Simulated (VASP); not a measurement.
# MnSb (P6_3/mmc) in VASP: single point with PBE

Aim: the single point of MnSb with PBE.

Program: VASP 6.6.1. These are calculated values, not measurements. Logs are shortened: lines on timing, memory, paths and dates and some standing lists are left out, and cuts for length are marked.

## Step 1: The cell of the first run

Symmetry: P6_3/mmc, No. 194, hexagonal system. Conventional cell: a = 3.825 Å, b = 3.825 Å, c = 5.213 Å, α = 90.00°, β = 90.00°, γ = 120.00°. Mn (site symmetry -3m) has 6 Sb at 2.56 Å and 2 Mn at 2.61 Å within 3.4 Å. Within 3.5 Å of Sb (site symmetry -6m2) lie 6 Mn at 2.56 Å and 6 Sb at 3.42 Å.

## Step 2: Single point, PBE, collinear spin, ferromagnetic start

File INCAR:

```
SYSTEM = MnSb
PREC = Accurate
ENCUT = 520
EDIFF = 1E-6
ISMEAR = 0
SIGMA = 0.1
LREAL = .False.
LASPH = .True.
NELM = 150
ALGO = Normal
ISIF = 2
LWAVE = .False.
LCHARG = .True.
ISPIN = 2
MAGMOM = 2.83 2.83 0 0
LORBIT = 11
LMAXMIX = 4
GGA = PE
LELF = .True.
LVHAR = .True.
NBANDS = 30
```

File KPOINTS:

```
Automatic mesh
0
Gamma
  12 12 8
  0 0 0
```

File POSCAR:

```
MnSb
1.0
    3.8251027619      0.0000000000      0.0000000000
   -1.9125513810      3.3126361639      0.0000000000
    0.0000000000      0.0000000000      5.2126959383
Mn Sb
2 2
Direct
    0.0000000000      0.0000000000      0.0000000000
    0.0000000000      0.0000000000      0.5000000000
    0.3333333333      0.6666666667      0.2500000000
    0.6666666667      0.3333333333      0.7500000000
```

Potentials or basis: VASP PAW PBE potentials, release 64 (Mn_pv, Sb).

Command:

```bash
> cat potpaw_PBE.64/Mn_pv/POTCAR potpaw_PBE.64/Sb/POTCAR > POTCAR
> mpirun -np 1 vasp_std > vasp.out
```

OUTCAR:

```text
SYSTEM = MnSb
   PREC = Accurate
   ENCUT = 520
   EDIFF = 1E-6
   ISMEAR = 0
   LREAL = .False.
   LASPH = .True.
   NELM = 150
   ISIF = 2
   ISPIN = 2
   LORBIT = 11
   GGA = PE

 ion  position               nearest neighbor table
   1  0.000  0.000  0.000-   3 2.56   4 2.56   4 2.56   3 2.56   4 2.56   3 2.56   2 2.61   2 2.61

   2  0.000  0.000  0.500-   3 2.56   4 2.56   4 2.56   3 2.56   4 2.56   3 2.56   1 2.61   1 2.61

   3  0.333  0.667  0.250-   1 2.56   2 2.56   1 2.56   2 2.56   1 2.56   2 2.56   4 3.42   4 3.42
                             4 3.42   4 3.42   4 3.42   4 3.42
   4  0.667  0.333  0.750-   1 2.56   2 2.56   1 2.56   2 2.56   1 2.56   2 2.56   3 3.42   3 3.42
                             3 3.42   3 3.42   3 3.42   3 3.42

  LATTYP: Found a hexagonal cell.
 ALAT       =     3.8251027619
 C/A-ratio  =     1.3627597120

  Lattice vectors:

 A1 = (   3.8251027619,   0.0000000000,   0.0000000000)
 A2 = (  -1.9125513810,   3.3126361639,   0.0000000000)
 A3 = (   0.0000000000,   0.0000000000,   5.2126959383)

Analysis of symmetry for initial positions (statically):
=====================================================================
 Subroutine PRICEL returns:
 Original cell was already a primitive cell.

 Routine SETGRP: Setting up the symmetry group for a
 hexagonal supercell.

 Subroutine GETGRP returns: Found 24 space group operations
 (whereof 12 operations were pure point group operations)
 out of a pool of 24 trial point group operations.

The static configuration has the point symmetry D_3d.
 The point group associated with its full space group is D_6h.

Analysis of symmetry for dynamics (positions and initial velocities):
=====================================================================
 Subroutine PRICEL returns:
 Original cell was already a primitive cell.

 Routine SETGRP: Setting up the symmetry group for a
 hexagonal supercell.

 Subroutine GETGRP returns: Found 24 space group operations
 (whereof 12 operations were pure point group operations)
 out of a pool of 24 trial point group operations.

The dynamic configuration has the point symmetry D_3d.
 The point group associated with its full space group is D_6h.

Analysis of structural, dynamic, and magnetic symmetry:
=====================================================================
 Subroutine PRICEL returns:
 Original cell was already a primitive cell.

 Routine SETGRP: Setting up the symmetry group for a
 hexagonal supercell.

 Subroutine GETGRP returns: Found 24 space group operations
 (whereof 12 operations were pure point group operations)
 out of a pool of 24 trial point group operations.

The overall configuration has the point symmetry D_3d.
 The point group associated with its full space group is D_6h.

 Subroutine INISYM returns: Found 24 space group operations
 (whereof 12 operations are pure point group operations),
 and found     1 'primitive' translations

----------------------------------------------------------------------------------------

                                     Primitive cell

  volume of cell :      66.0510

  direct lattice vectors                    reciprocal lattice vectors
     3.825102762  0.000000000  0.000000000     0.261430885  0.150937192  0.000000000
    -1.912551381  3.312636164  0.000000000     0.000000000  0.301874384  0.000000000
     0.000000000  0.000000000  5.212695938     0.000000000  0.000000000  0.191839312

  length of vectors
     3.825102762  3.825102762  5.212695938     0.301874384  0.301874384  0.191839312

  position of ions in fractional coordinates (direct lattice)
     0.000000000  0.000000000  0.000000000
     0.000000000  0.000000000  0.500000000
     0.333333333  0.666666667  0.250000000
     0.666666667  0.333333333  0.750000000

  ion indices of the primitive-cell ions
   primitive index   ion index
                 1           1
                 2           2
                 3           3
                 4           4

----------------------------------------------------------------------------------------

 KPOINTS: Automatic mesh

Automatic generation of k-mesh.
 Grid dimensions read from file:
 generate k-points for:   12   12    8

 Generating k-lattice:

  Cartesian coordinates                     Fractional coordinates (reciprocal lattice)
     0.021785907  0.012578099  0.000000000     0.083333333 -0.000000000  0.000000000
     0.000000000  0.025156199  0.000000000     0.000000000  0.083333333  0.000000000
     0.000000000  0.000000000  0.023979914     0.000000000  0.000000000  0.125000000

  Length of vectors
     0.025156199  0.025156199  0.023979914

  Shift w.r.t. Gamma in fractional coordinates (k-lattice)
     0.000000000  0.000000000  0.000000000

 Subroutine IBZKPT returns following result:
 ===========================================

 Found     95 irreducible k-points:

 Following reciprocal coordinates:
            Coordinates               Weight
  0.000000  0.000000  0.000000      1.000000
  0.083333  0.000000  0.000000      6.000000
  0.166667  0.000000  0.000000      6.000000
  0.250000  0.000000  0.000000      6.000000
  0.333333  0.000000  0.000000      6.000000
  0.416667  0.000000  0.000000      6.000000
[... 16 lines left out ...]
  0.250000  0.000000  0.125000     12.000000
  0.333333  0.000000  0.125000     12.000000
 [... further k-points ...]
   k-points           NKPTS =     95   k-points in BZ     NKDIM =     95   number of bands    NBANDS=     30
   number of dos      NEDOS =    301   number of ions     NIONS =      4
   total plane-waves  NPLWV =  31360
   dimension x,y,z NGX =    28 NGY =   28 NGZ =   40
   dimension x,y,z NGXF=    56 NGYF=   56 NGZF=   80
   ions per type =               2   2
   NGX,Y,Z   is equivalent  to a cutoff of  12.17, 12.17, 12.76 a.u.
   NGXF,Y,Z  is equivalent  to a cutoff of  24.34, 24.34, 25.51 a.u.
 SYSTEM =  MnSb
   PREC   = accura    normal or accurate (medium, high low for compatibility)
   ISTART =      0    job   : 0-new  1-cont  2-samecut
   ICHARG =      2    charge: 1-file 2-atom 10-const
   ISPIN  =      2    spin polarized calculation?
   LNONCOLLINEAR =      F non collinear calculations
   LSORBIT =      F    spin-orbit coupling
   LASPH  =      T    aspherical Exc in radial PAW
   ENCUT  =  520.0 eV  38.22 Ry    6.18 a.u.   7.11  7.11  9.69*2*pi/ulx,y,z
   NELM   =    150;   NELMIN=  2; NELMDL= -5     # of ELM steps
   EDIFF  = 0.1E-05   stopping-criterion for ELM
   LREAL  =      F    real-space projection
   EDIFFG = 0.1E-04   stopping-criterion for IOM
   NSW    =      0    number of steps for IOM
   IBRION =     -1    ionic relax: 0-MD 1-quasi-New 2-CG
   NFREE  =      0    steps in history (QN), initial steepest desc. (CG)
   ISIF   =      2    stress and relaxation
   ISYM   =      2    0-nonsym 1-usesym 2-fastsym
   POTIM  = 0.5000    time-step for ionic-motion
   TEBEG  =    0.0;   TEEND  =   0.0 temperature during run
   PSTRESS=    0.0 pullay stress
   NELECT =      36.0000    total number of electrons
   NUPDOWN=      -1.0000    fix difference up-down
   EMIN   =  10.00;   EMAX   =-10.00  energy-range for DOS
   EFERMI =   0.00;   METHOD = LEGACY
   ISMEAR =     0;   SIGMA  =   0.10  broadening in eV -4-tet -1-fermi 0-gaus
   EFERMI_NEDOS =   21; number of points for ismear=-14 and -15
   IALGO  =     38    algorithm
   IMIX   =      4    mixing-type and parameters
     AMIX     =   0.40;   BMIX     =  1.00
     AMIX_MAG =   1.60;   BMIX_MAG =  1.00
  volume/ion in A,a.u.               =      16.51       111.43
  Fermi-wavevector in a.u.,A,eV,Ry     =   1.337260  2.527055 24.330820  1.788265
  Thomas-Fermi vector in A             =   2.465823
   LORBIT       =     11    0 simple, 1 ext, 2 COOP (PROOUT), +10 PAW based schemes
   GGA     = PE    functional components
   LHFCALC =     F    Hartree Fock is set to
   AEXX    =    0.0000 exact exchange contribution
   IVDW    =     0    specifies the selected vdW correction
   LEPSILON=     F    determine dielectric tensor
   LRPA    =     F    only Hartree local field effects (RPA)
 spin polarized calculation
 Gauss-broadening in eV      SIGMA  =   0.10
  energy-cutoff  :      520.00
  volume of cell :       66.05
 maximum number of plane-waves:      1800
   NGX = 15   NGY = 15   NGZ = 19

 number of electron      36.0000001 magnetization       4.4882522

 Free energy of the ion-electron system (eV)
  ---------------------------------------------------
  ext. energy  EPLUGINS =         0.00000000
  ---------------------------------------------------
  free energy    TOTEN  =       -25.64602928 eV

  energy without entropy =      -25.62157258  energy(sigma->0) =      -25.63380093

 E-fermi :  10.9600     XC(G=0): -11.9280

 val. band max:       10.9581367287   @ k =   0.3333   0.0833   0.0000
 cond. band min:      10.9608490074   @ k =   0.2500   0.1667   0.0000
 fundamental gap:      0.0027122787
 Fermi energy:        10.9600146496

 spin component 1

 k-point     1 :       0.0000    0.0000    0.0000
  band No.  band energies     occupation
      1     -38.1856      1.00000
      2     -38.1856      1.00000
      3     -38.1592      1.00000
      4     -38.1592      1.00000
      5     -38.0419      1.00000
      6     -37.7926      1.00000
[... 22 lines left out ...]
     29      19.7137      0.00000
     30      19.7137      0.00000

 k-point     2 :       0.0833    0.0000    0.0000
  band No.  band energies     occupation
      1     -38.1862      1.00000
      2     -38.1857      1.00000
      3     -38.1595      1.00000
      4     -38.1592      1.00000
      5     -38.0417      1.00000
      6     -37.7925      1.00000
[... 22 lines left out ...]
     29      19.1432      0.00000
     30      19.2243      0.00000

 k-point     3 :       0.1667    0.0000    0.0000
  band No.  band energies     occupation
      1     -38.1877      1.00000
      2     -38.1862      1.00000
      3     -38.1606      1.00000
      4     -38.1593      1.00000
      5     -38.0413      1.00000
      6     -37.7923      1.00000
[... 682 lines left out ...]
     29      19.2715      0.00000
     30      19.7196      0.00000

 k-point    24 :       0.3333    0.0000    0.1250
  band No.  band energies     occupation
      1     -38.1909      1.00000
      2     -38.1864      1.00000
      3     -38.1645      1.00000
      4     -38.1606      1.00000
      5     -38.0308      1.00000
      6     -37.8014      1.00000
[... 22 lines left out ...]
     29      20.7465      0.00000
     30      20.9519      0.00000

 [... further k-points ...]

 spin component 2

 k-point     1 :       0.0000    0.0000    0.0000
  band No.  band energies     occupation
      1     -35.8414      1.00000
      2     -35.7511      1.00000
      3     -35.7511      1.00000
      4     -35.7214      1.00000
      5     -35.7214      1.00000
      6     -35.5653      1.00000
[... 22 lines left out ...]
     29      20.4308      0.00000
     30      20.4308      0.00000

 k-point     2 :       0.0833    0.0000    0.0000
  band No.  band energies     occupation
      1     -35.8412      1.00000
      2     -35.7518      1.00000
      3     -35.7513      1.00000
      4     -35.7218      1.00000
      5     -35.7214      1.00000
      6     -35.5652      1.00000
[... 22 lines left out ...]
     29      19.8677      0.00000
     30      19.8956      0.00000

 k-point     3 :       0.1667    0.0000    0.0000
  band No.  band energies     occupation
      1     -35.8407      1.00000
      2     -35.7537      1.00000
      3     -35.7518      1.00000
      4     -35.7231      1.00000
      5     -35.7215      1.00000
      6     -35.5650      1.00000
[... 682 lines left out ...]
     29      19.4506      0.00000
     30      20.1371      0.00000

 k-point    24 :       0.3333    0.0000    0.1250
  band No.  band energies     occupation
      1     -35.8289      1.00000
      2     -35.7576      1.00000
      3     -35.7521      1.00000
      4     -35.7277      1.00000
      5     -35.7230      1.00000
      6     -35.5750      1.00000
[... 22 lines left out ...]
     29      20.8627      0.00000
     30      21.3381      0.00000

 [... further k-points ...]

------------------------ aborting loop because EDIFF is reached ----------------------------------------

  FORCE on cell =-STRESS in cart. coord.  units (eV):
  Direction    XX          YY          ZZ          XY          YZ          ZX
  --------------------------------------------------------------------------------------
  -------------------------------------------------------------------------------------
  Total        8.1142331      8.1142331      8.1852365     -0.0000000      0.0000000      0.0000000
  in kB      196.8243478    196.8243478    198.5466556     -0.0000000      0.0000000      0.0000000
  external PRESSURE =     197.3984504 kB  Pullay stress =       0.0000000 kB

 VOLUME and BASIS-vectors are now :
 -----------------------------------------------------------------------------
  energy-cutoff  :      520.00
  volume of cell :       66.05
      direct lattice vectors                 reciprocal lattice vectors
     3.825102762  0.000000000  0.000000000     0.261430885  0.150937192  0.000000000
    -1.912551381  3.312636164  0.000000000     0.000000000  0.301874384  0.000000000
     0.000000000  0.000000000  5.212695938     0.000000000  0.000000000  0.191839312

 POSITION                                       TOTAL-FORCE (eV/Angst)
 -----------------------------------------------------------------------------------
      0.00000      0.00000      0.00000         0.000000      0.000000      0.000000
      0.00000      0.00000      2.60635         0.000000      0.000000      0.000000
     -0.00000      2.20842      1.30317         0.000000      0.000000     -0.000000
      1.91255      1.10421      3.90952        -0.000000      0.000000     -0.000000
 -----------------------------------------------------------------------------------
    total drift:                               -0.000000      0.000000     -0.000000

  FREE ENERGIE OF THE ION-ELECTRON SYSTEM (eV)
  ---------------------------------------------------
  free  energy   TOTEN  =       -25.6460292807 eV

  energy  without entropy=      -25.6215725784  energy(sigma->0) =      -25.63380093

 total charge

# of ion       s       p       d       tot
------------------------------------------
    1        0.332   6.322   5.280  11.933
    2        0.332   6.322   5.280  11.933
    3        1.110   1.384   0.091   2.585
    4        1.110   1.384   0.091   2.585
--------------------------------------------------
tot          2.884  15.411  10.742  29.037

 magnetization (x)

# of ion       s       p       d       tot
------------------------------------------
    1        0.025   0.026   2.228   2.279
    2        0.025   0.026   2.228   2.279
    3       -0.012  -0.087   0.006  -0.093
    4       -0.012  -0.087   0.006  -0.093
--------------------------------------------------
tot          0.025  -0.121   4.468   4.373
```

Wall time 14 min (1 thread of AMD EPYC 7R13, shared host); peak memory 0.36 GiB.

What came out:

```
Free energy                                           : -25.6460 eV
Pressure                                              : 19.7 GPa
Net moment                                            : 4.49 μB per cell
Site moments                                          : Mn +2.28; Sb -0.09 μB
Valence electrons inside the program's atomic spheres : Mn 11.93; Sb 2.58
```

Levels at points of the mesh, in eV from the Fermi level:
Spin up:
| k point | band 18 | band 19 | band 20 | band 21 | band 22 | band 23 |
| --- | --- | --- | --- | --- | --- | --- |
| (0.00, 0.00, 0.00) | -1.02 | 1.04 | 1.06 | 1.06 | 3.54 | 3.78 |
| (0.50, 0.00, 0.00) | -1.71 | -1.23 | -1.12 | -1.02 | 0.74 | 2.23 |
| (0.00, 0.00, 0.50) | -2.18 | 0.65 | 0.65 | 3.05 | 3.05 | 3.05 |
| (0.50, 0.00, 0.50) | -1.89 | -1.61 | -1.61 | 0.85 | 0.85 | 2.80 |
Spin down:
```tsv
k point	band 12	band 13	band 14	band 15	band 16	band 17	band 18	band 19	band 20	band 21
(0.00, 0.00, 0.00)	-1.93	-0.87	-0.87	-0.26	-0.26	1.20	1.20	1.27	1.27	2.86
(0.50, 0.00, 0.00)	-3.16	-2.89	-2.58	-2.10	-0.14	0.08	0.34	0.62	1.12	1.35
(0.00, 0.00, 0.50)	-2.34	-2.26	-2.26	-0.09	-0.09	-0.09	-0.09	1.31	1.31	3.91
(0.50, 0.00, 0.50)	-2.67	-2.05	-2.05	-0.23	-0.23	0.34	0.34	0.36	0.36	2.09
```

Caveat: the cell stands under pressure; spin-orbit coupling is left out, which moves the levels of the heavy elements; the run started ferromagnetic, and an antiferromagnetic order may lie lower in energy.
